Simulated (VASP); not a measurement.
Here is a VASP 6.6.1 calculation.

File INCAR:

```
ALGO     = Normal         # electronic algorithm
DIPOL    = 0.5 0.5 0.500
EDIFF    = 1E-7           # SCF threshold, eV
ENCUT    = 520            # plane-wave cutoff, eV
GGA      = PE             # functional
IDIPOL   = 3            
ISIF     = 2              # what is computed and relaxed
ISMEAR   = 0              # smearing method
IVDW     = 12             # dispersion correction
LASPH    = T              # aspherical terms in the spheres
LCHARG   = F              # write CHGCAR
LDIPOL   = T            
LREAL    = F              # projectors in reciprocal space
LWAVE    = F              # write WAVECAR
NBANDS   = 12             # bands
NELM     = 80             # most SCF steps
PREC     = Accurate       # precision mode
SIGMA    = 0.02           # smearing width, eV
```

The input KPOINTS:

```
k-points
0
Gamma
  9 9 1
```

Contents of POSCAR:

```
P
1.0
    3.0100000000      0.0000000000      0.0000000000
   -1.5050000000      2.6067364654      0.0000000000
    0.0000000000      0.0000000000     28.0000000000
P
2
Direct
    0.3333333333      0.6666666667      0.5238214286
    0.6666666667      0.3333333333      0.4761785714
```

Potentials or basis: VASP PAW PBE potentials, release 64 (P).

Run with:

```bash
$ cat potpaw_PBE.64/P/POTCAR > POTCAR
$ mpirun -np 1 vasp_std > vasp.out
```

Question: What does it give for the dispersion energy per atom?

Answer: -0.249 eV.

Question: Estimate the largest force.

Answer: 0.342 eV/Å.

Forces in eV/Å, atoms in the order of the input:
```
P    0.000  0.000 -0.342
P    0.000  0.000  0.342
```

Run time: the PBE+D3(BJ) single point behind this (2 atoms in its input) needed 45 s of wall time on one MPI rank of Intel Xeon Platinum 8559C (Emerald Rapids). The host was shared, so the time is rough.
